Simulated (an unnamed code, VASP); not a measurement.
Zr7Ge: VASP beside the unnamed code

```
Zr Ge
1.0
    -3.51857    3.51857    3.51857
     3.51857   -3.51857    3.51857
     3.51857    3.51857   -3.51857
Zr Ge
7 1
Direct
  0.00000 0.50000 0.50000
  0.50000 0.00000 0.50000
  0.50000 0.50000 0.00000
  0.50000 0.50000 0.50000
  0.00000 0.00000 0.50000
  0.00000 0.50000 0.00000
  0.50000 0.00000 0.00000
  0.00000 0.00000 0.00000
```

Alike in both runs: functional PBE; k mesh 4 × 4 × 4; occupations gaussian, width 0.1 eV; no spin polarisation.

The unnamed code relaxed the structure, and its values are those at the end. VASP's run is a single point on that final structure, the one shown.

```csv
,VASP,unnamed code
version,VASP 6.6.1,unnamed code
potentials or method,"VASP PAW PBE potentials, release 64 (Zr_sv, Ge_d)","scalar-relativistic, plane waves, PAW"
plane-wave cutoff (eV),520,420
valence electrons in the cell,98,98
```

|  | VASP | unnamed code | unnamed code less VASP |
| --- | --- | --- | --- |
| gap on the k mesh at the Fermi level (eV) | none | none | - |
| pressure (GPa) | 0.3 | 0.3 | -0.04 |

A gap of «none» marks a metal or a gap that the smearing closes.

Run times:

|  | VASP | unnamed code |
| --- | --- | --- |
| wall time | not given | 14 s |
| run on | 1 core | 1 thread |
| processor | AMD EPYC 9R45 (Zen 5) | AMD EPYC 9R45 (Zen 5) |
| launch command | `mpirun -np 1 vasp_std > vasp.out` | `dft run input.yaml --threads 1 --pin off --max-ram 2560MiB --backend cpu --events-out ev --progress --plain --runs-dir out` |

Each run was timed once on a shared host, so it is rough. The unnamed code's time covers its whole relaxation, of 6 steps. The unnamed code was a development build. These times show the scale of the cost.
